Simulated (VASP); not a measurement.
Wanted: the native input for a VASP 6.6.1 run.

| Item | Value |
| --- | --- |
| Task | single point |
| Functional | PBE |
| Potentials or basis | VASP PAW PBE potentials, release 64 (Rb_sv, Zr_sv, Si) |
| Cutoff | 500 eV |
| k mesh | 4 × 4 × 2 |
| Occupations | gaussian, width 0.1 eV |
| Spin | no spin polarisation |
| Dipole correction | no |
| Further INCAR settings | ALGO = Normal; EDIFF = 1e-06; NBANDS = 32 |

The structure of RbZr2Si3 lies in POSCAR:

```
RbZr2Si3
1.0
    3.7724797439      0.0000000000      0.0000000000
    0.0000000000      3.7724797439      0.0000000000
    0.0000000000      0.0000000000     10.7410827621
Rb Zr Si
1 2 3
Direct
    0.5000000000      0.5000000000      0.1854006444
    0.0000000000      0.0000000000      0.8466639078
    0.5000000000      0.5000000000      0.5925441038
    0.0000000000      0.0000000000      0.6103363659
    0.0000000000      0.0000000000      0.4012832327
    0.5000000000      0.5000000000      0.8637717554
```

The cell was generated, and may not be a known phase.

One way to write it, as run:

INCAR

```
PREC     = Accurate       # precision mode
ENCUT    = 500            # plane-wave cutoff, eV
EDIFF    = 1E-6           # SCF threshold, eV
ISMEAR   = 0              # smearing method
SIGMA    = 0.1            # smearing width, eV
LREAL    = F              # projectors in reciprocal space
LASPH    = T              # aspherical terms in the spheres
NELM     = 120            # most SCF steps
ALGO     = Normal         # electronic algorithm
ISIF     = 2              # what is computed and relaxed
LWAVE    = F              # write WAVECAR
LCHARG   = F              # write CHGCAR
GGA      = PE             # functional
NBANDS   = 32             # bands
GGA_COMPAT= F
```

KPOINTS

```
regular mesh
0
Gamma
  4 4 2
```

Potentials or basis: VASP PAW PBE potentials, release 64 (Rb_sv, Zr_sv, Si).

Command:

```console
$ cat potpaw_PBE.64/Rb_sv/POTCAR potpaw_PBE.64/Zr_sv/POTCAR potpaw_PBE.64/Si/POTCAR > POTCAR
$ mpirun -np 1 vasp_std > vasp.out
```

Results of the run:

| Item | Value |
| --- | --- |
| Pressure | -0.1 GPa |
| Largest force | 0.190 eV/Å |
| Band gap on the k mesh | zero (an odd number of electrons rules out a gap without spin polarisation) |

Caveat: the k points lie up to 0.42 Å⁻¹ apart, too coarse for converged energies and pressures of a metal; an odd number of electrons without spin polarisation forces a metal; a magnetic or distorted state may lie lower.

Run time: 96 s on 1 thread of AMD EPYC (Zen 3), on a shared host, peak memory 0.22 GiB.
